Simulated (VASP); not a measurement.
Sn:

```
CELL_PARAMETERS angstrom
0.00000 3.28405 3.28405
3.28405 0.00000 3.28405
3.28405 3.28405 0.00000
ATOMIC_POSITIONS crystal
Sn 0.50000 0.50000 0.50000
Sn 0.75000 0.75000 0.75000
```

This isn't the form of Sn at room conditions, which is tetragonal (white tin).

Base run:

| Property | Result |
| --- | --- |
| Program | VASP 6.6.1 |
| Functional | r2SCAN |
| Potentials or basis | VASP PAW PBE potentials, release 64 (Sn_d) |
| Cutoff | 520 eV |
| k mesh | 8 × 8 × 8 |
| Occupations | gaussian, width 0.6 eV |
| Spin | no spin polarisation |

Its results: band gap on the k mesh zero (filled and empty bands touch); pressure 0.1 GPa.

Problem. The run is repeated on the same cell with these changes: occupations from gaussian, width 0.6 eV to fermi-dirac, width 0.6 eV. What comes out?

Solution. Band gap on the k mesh zero (filled and empty bands touch); pressure 1.4 GPa.

Caveats: so wide a smearing shifts energies and pressures; the PAW data sets were made with another functional, which shifts forces and pressure a little; spin-orbit coupling is left out, which moves the levels of the heavy elements.

Of two timed runs behind this (r2SCAN single point; inputs of 2 atoms), the shorter needed 79 s of wall time and the longer 1.8 min, on one MPI rank of Intel Xeon 8481C. Launch command: `mpirun -np 1 vasp_std > vasp.out`. The hosts were shared with other jobs, which can slow a run.
